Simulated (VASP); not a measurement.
Crystal: Si5C.

```
CELL_PARAMETERS angstrom
4.57356 0.00000 0.00000
-2.28678 3.96082 0.00000
0.00000 0.00000 4.90168
ATOMIC_POSITIONS crystal
Si 0.66667 0.00000 0.00000
Si 0.33333 0.33333 0.00000
Si 0.00000 0.66667 0.00000
Si 0.66667 0.33333 0.50000
Si 0.33333 0.66667 0.50000
C 0.00000 0.00000 0.50000
```

* Program: VASP 6.6.1
* Task: relaxation of cell and atoms
* Functional: PBE
* Potentials or basis: VASP PAW PBE potentials, release 64 (Si, C)
* Cutoff: 600 eV
* k mesh: 6 × 6 × 4
* Occupations: gaussian, width 0.1 eV
* Spin: no spin polarisation

At the start: pressure -9.8 GPa; volume 14.80 Å³/atom.

Task: Where does the relaxation end?

Result: Over 14 steps the energy falls by 87.4 meV/atom and the volume is 12.83 Å³/atom (-13.3 %); space group P-62m (No. 189, to 0.1 Å) before and after.

The path:
```
step  energy change (eV)  largest force (eV/Å)  pressure (GPa)  volume (Å³)
   1              0.0000                0.1003           -9.77        88.79
   2             -0.3576                0.0729            0.74        77.69
   3             -0.3587                0.0721            0.10        78.20
   4             -0.3974                0.0993            0.16        77.75
   5             -0.4893                0.1043            0.95        76.27
   6             -0.2590                0.8453            7.59        72.76
   7             -0.4779                0.3511            2.45        74.96
   8             -0.5099                0.2403            1.84        75.61
   9             -0.5109                0.2058            1.57        75.79
  10             -0.5111                0.2201            1.67        75.72
  11             -0.5116                0.0889           -1.41        77.94
  12             -0.5208                0.1500            0.07        76.82
  13             -0.5226                0.0718           -0.32        77.13
  14             -0.5243                0.0200           -0.18        77.01
```

Final structure:
```cif
data_structure
_symmetry_space_group_name_H-M 'P 1'
_symmetry_Int_Tables_number 1
_cell_length_a 4.5269
_cell_length_b 4.5269
_cell_length_c 4.3390
_cell_angle_alpha 90.000
_cell_angle_beta 90.000
_cell_angle_gamma 120.000
_cell_volume 77.01
loop_
_atom_site_label
_atom_site_type_symbol
_atom_site_fract_x
_atom_site_fract_y
_atom_site_fract_z
_atom_site_occupancy
Si1 Si 0.67630 0.00000 0.00000 1
Si2 Si 0.32370 0.32370 0.00000 1
Si3 Si 0.00000 0.67630 0.00000 1
Si4 Si 0.66667 0.33333 0.50000 1
Si5 Si 0.33333 0.66667 0.50000 1
C1 C 0.00000 0.00000 0.50000 1
```

The PBE cell relaxation behind this (6 atoms in its input) took 2.8 min of wall time on one MPI rank of Intel Xeon 6975P-C (Granite Rapids). The command was `mpirun -np 1 vasp_std > vasp.out`. The host was shared, so the time is rough.
